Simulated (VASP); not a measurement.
# Ta (Im-3m) in VASP: a series of runs, part 2 of 2

VASP 6.6.1. The steps go on from the part before.

### Step 4. Single point, PBEsol, non-collinear spin, zero start, spin-orbit coupling

Contents of INCAR:

```
ALGO     = Normal         # electronic algorithm
EDIFF    = 1E-6           # SCF threshold, eV
ENCUT    = 500            # plane-wave cutoff, eV
GGA      = PS             # functional
GGA_COMPAT= F            
ISIF     = 2              # what is computed and relaxed
ISMEAR   = -4             # smearing method
LASPH    = T              # aspherical terms in the spheres
LCHARG   = T              # write CHGCAR
LMAXMIX  = 4              # l up to which the mixer works
LORBIT   = 11             # projections on sites
LORBMOM  = T            
LREAL    = F              # projectors in reciprocal space
LSORBIT  = T              # spin-orbit coupling
LVHAR    = T            
LWAVE    = F              # write WAVECAR
MAGMOM   = 0 0 0          # initial moments
NBANDS   = 22             # bands
NELM     = 200            # most SCF steps
PREC     = Accurate       # precision mode
SIGMA    = 0.1            # smearing width, eV
```

Contents of KPOINTS:

```
Automatic mesh
0
Gamma
  14 14 14
  0.5 0.5 0.5
```

Contents of POSCAR:

```
Ta
1.0
   -1.6549986157      1.6549986157      1.6549986157
    1.6549986157     -1.6549986157      1.6549986157
    1.6549986157      1.6549986157     -1.6549986157
Ta
1
Direct
    0.0000000000      0.0000000000      0.0000000000
```

Potentials or basis: VASP PAW PBE potentials, release 64 (Ta_pv).

Launch:

```bash
cat potpaw_PBE.64/Ta_pv/POTCAR > POTCAR
mpirun -np 1 vasp_ncl > vasp.out
```

OUTCAR:

```text
EDIFF = 1E-6
   ENCUT = 500
   GGA = PS
   ISIF = 2
   ISMEAR = -4
   LASPH = T
   LORBIT = 11
   LREAL = F
   LSORBIT = T
   NELM = 200
   PREC = Accurate

 ion  position               nearest neighbor table
   1  0.000  0.000  0.000-

  LATTYP: Found a body centered cubic cell.
 ALAT       =     3.3099972314

  Lattice vectors:

 A1 = (  -1.6549986157,   1.6549986157,   1.6549986157)
 A2 = (   1.6549986157,  -1.6549986157,   1.6549986157)
 A3 = (   1.6549986157,   1.6549986157,  -1.6549986157)

Analysis of symmetry for initial positions (statically):
=====================================================================
 Subroutine PRICEL returns:
 Original cell was already a primitive cell.

 Routine SETGRP: Setting up the symmetry group for a
 body centered cubic supercell.

 Subroutine GETGRP returns: Found 48 space group operations
 (whereof 48 operations were pure point group operations)
 out of a pool of 48 trial point group operations.

The static configuration has the point symmetry O_h .

Analysis of symmetry for dynamics (positions and initial velocities):
=====================================================================
 Subroutine PRICEL returns:
 Original cell was already a primitive cell.

 Routine SETGRP: Setting up the symmetry group for a
 body centered cubic supercell.

 Subroutine GETGRP returns: Found 48 space group operations
 (whereof 48 operations were pure point group operations)
 out of a pool of 48 trial point group operations.

The dynamic configuration has the point symmetry O_h .

Analysis of structural, dynamic, and magnetic symmetry:
=====================================================================
 Subroutine PRICEL returns:
 Original cell was already a primitive cell.

 Routine SETGRP: Setting up the symmetry group for a
 body centered cubic supercell.

 Subroutine GETGRP returns: Found 48 space group operations
 (whereof 48 operations were pure point group operations)
 out of a pool of 48 trial point group operations.

The overall configuration has the point symmetry O_h .

 Subroutine INISYM returns: Found 48 space group operations
 (whereof 48 operations are pure point group operations),
 and found     1 'primitive' translations

----------------------------------------------------------------------------------------

                                     Primitive cell

  volume of cell :      18.1323

  direct lattice vectors                    reciprocal lattice vectors
    -1.654998616  1.654998616  1.654998616     0.000000000  0.302115056  0.302115056
     1.654998616 -1.654998616  1.654998616     0.302115056  0.000000000  0.302115056
     1.654998616  1.654998616 -1.654998616     0.302115056  0.302115056  0.000000000

  length of vectors
     2.866541689  2.866541689  2.866541689     0.427255210  0.427255210  0.427255210

  position of ions in fractional coordinates (direct lattice)
     0.000000000  0.000000000  0.000000000

  ion indices of the primitive-cell ions
   primitive index   ion index
                 1           1

[... 94 lines left out ...]
  volume/ion in A,a.u.               =      18.13       122.36
  Fermi-wavevector in a.u.,A,eV,Ry     =   1.385867  2.618908 26.131706  1.920626
  Thomas-Fermi vector in A             =   2.510236
   LORBIT       =     11    0 simple, 1 ext, 2 COOP (PROOUT), +10 PAW based schemes
   GGA     = PS    functional components
   LHFCALC =     F    Hartree Fock is set to
   AEXX    =    0.0000 exact exchange contribution
   IVDW    =     0    specifies the selected vdW correction
   LEPSILON=     F    determine dielectric tensor
   LRPA    =     F    only Hartree local field effects (RPA)
 Fermi weights with tetrahedron method witout Bloechl corrections
  energy-cutoff  :      500.00
  volume of cell :       18.13
 maximum number of plane-waves:       956
 NGX is ok and might be reduce to    24

 number of electron      11.0000000 magnetization       0.0000000      0.0000000      0.0000000

 number of electron      11.0000001 magnetization      -0.0000000     -0.0000000     -0.0000000

 number of electron      11.0000001 magnetization       0.0000000     -0.0000000      0.0000000

 number of electron      11.0000001 magnetization      -0.0000000      0.0000000     -0.0000000

 Free energy of the ion-electron system (eV)
  ---------------------------------------------------
  ext. energy  EPLUGINS =         0.00000000
  ---------------------------------------------------
  free energy    TOTEN  =       -13.20699644 eV

  energy without entropy =      -13.20699644  energy(sigma->0) =      -13.20699644

 E-fermi :   5.2335     XC(G=0): -12.6949

 val. band max:        5.2803614958   @ k =  -0.2500   0.3929   0.1071
 cond. band min:       5.2458474585   @ k =  -0.3929   0.3929   0.1786
 fundamental gap:     -0.0345140374
 Fermi energy:         5.2335188009

 k-point     1 :       0.0357    0.0357    0.0357
  band No.  band energies     occupation
      1     -33.2869      1.00000
      2     -33.2869      1.00000
      3     -25.3095      1.00000
      4     -25.3095      1.00000
      5     -25.2330      1.00000
      6     -25.2330      1.00000
[... 589 lines left out ...]
     21      21.1632      0.00000
     22      21.1632      0.00000

 [... further k-points ...]
[... 5 lines left out ...]
  --------------------------------------------------------------------------------------
  -------------------------------------------------------------------------------------
  Total       -0.5025509     -0.5025509     -0.5025509      0.0000000      0.0000000      0.0000000
  in kB      -44.4056023    -44.4056023    -44.4056023      0.0000000      0.0000000      0.0000000
  external PRESSURE =     -44.4056023 kB  Pullay stress =       0.0000000 kB

 VOLUME and BASIS-vectors are now :
 -----------------------------------------------------------------------------
  energy-cutoff  :      500.00
  volume of cell :       18.13
      direct lattice vectors                 reciprocal lattice vectors
    -1.654998616  1.654998616  1.654998616     0.000000000  0.302115056  0.302115056
     1.654998616 -1.654998616  1.654998616     0.302115056  0.000000000  0.302115056
     1.654998616  1.654998616 -1.654998616     0.302115056  0.302115056  0.000000000

 POSITION                                       TOTAL-FORCE (eV/Angst)
 -----------------------------------------------------------------------------------
      0.00000      0.00000      0.00000         0.000000     -0.000000     -0.000000
 -----------------------------------------------------------------------------------
    total drift:                                0.000000      0.000000      0.000000

  FREE ENERGIE OF THE ION-ELECTRON SYSTEM (eV)
  ---------------------------------------------------
  free  energy   TOTEN  =       -13.2069964447 eV

  energy  without entropy=      -13.2069964447  energy(sigma->0) =      -13.20699644

 orbital moment (x)

 # of ion     p       d       tot
 ----------------------------------------
  1        -0.000   0.000   0.000
 ----------------------------------------
           -0.000   0.000   0.000

 orbital moment (y)

 # of ion     p       d       tot
 ----------------------------------------
  1         0.000  -0.000  -0.000
 ----------------------------------------
            0.000  -0.000  -0.000

 orbital moment (z)

 # of ion     p       d       tot
 ----------------------------------------
  1         0.000   0.000   0.000
 ----------------------------------------
            0.000   0.000   0.000

 Spin-Orbit-Coupling matrix elements

 Ion:    1  E_soc:     -1.4183299
 l=   1
     0.0000000    -0.2150571    -0.2150571
    -0.2150571     0.0000000    -0.2150571
    -0.2150571    -0.2150571     0.0000000
 l=   2
     0.0000000    -0.0053723     0.0000000    -0.0053723    -0.0159589
    -0.0053723     0.0000000    -0.0119692    -0.0053723    -0.0039897
     0.0000000    -0.0119692     0.0000000    -0.0119692     0.0000000
    -0.0053723    -0.0053723    -0.0119692     0.0000000    -0.0039897
    -0.0159589    -0.0039897     0.0000000    -0.0039897     0.0000000
 l=   3
     0.0000000     0.0000000     0.0000000     0.0000000     0.0000000     0.0000000     0.0000000
     0.0000000     0.0000000     0.0000000     0.0000000     0.0000000     0.0000000     0.0000000
     0.0000000     0.0000000     0.0000000     0.0000000     0.0000000     0.0000000     0.0000000
     0.0000000     0.0000000     0.0000000     0.0000000     0.0000000     0.0000000     0.0000000
     0.0000000     0.0000000     0.0000000     0.0000000     0.0000000     0.0000000     0.0000000
     0.0000000     0.0000000     0.0000000     0.0000000     0.0000000     0.0000000     0.0000000
     0.0000000     0.0000000     0.0000000     0.0000000     0.0000000     0.0000000     0.0000000

 total charge

# of ion       s       p       d       tot
------------------------------------------
    1        0.367   6.167   2.396   8.931

 magnetization (x)

# of ion       s       p       d       tot
------------------------------------------
    1        0.000  -0.000  -0.000  -0.000

 magnetization (y)

# of ion       s       p       d       tot
------------------------------------------
    1        0.000  -0.000   0.000   0.000

 magnetization (z)

# of ion       s       p       d       tot
------------------------------------------
    1        0.000   0.000  -0.000  -0.000
```

Wall time 52 s (1 thread of Intel Xeon (Emerald Rapids), shared host); peak memory 0.24 GiB.

What came out:

| Quantity | Value |
| --- | --- |
| Free energy | -13.2070 eV |
| Pressure | -4.4 GPa |
| Net moment | 0.00 μB per cell |
| Valence electrons inside the program's atomic spheres | Ta 8.93 |

Moments on the atoms (μB; x, y, z):
```
Ta  0.00 0.00 0.00
```

Caveat: the cell stands under tension; the PAW data sets were made with another functional, which shifts forces and pressure a little.

### Step 5. Summary

| spin | k mesh | smearing | gap on the mesh (eV) | pressure (GPa) |
| --- | --- | --- | --- | --- |
| off | 14 × 14 × 14 | tetrahedron | none | -4.2 |
| off | 14 × 14 × 14 | gaussian 0.05 eV | none | -5.0 |
| non-collinear, zero start, SOC | 14 × 14 × 14, shifted | tetrahedron | - | -4.4 |

Alike in all rows: task single point; level PBEsol; potentials or basis VASP PAW PBE potentials, release 64 (Ta_pv); cell as given; cutoff (eV) 500.

Caveats: the cell stands under tension; the PAW data sets were made with another functional, which shifts forces and pressure a little; spin-orbit coupling is left out, which moves the levels of the heavy elements (at least some runs); tetrahedron occupations give inexact forces and stress in metals (at least some runs).

Total energies depend on the potentials used, so only differences within one code and one set of settings carry meaning.

The gap in the log of VASP goes by the Fermi energy; the results here count the filled bands.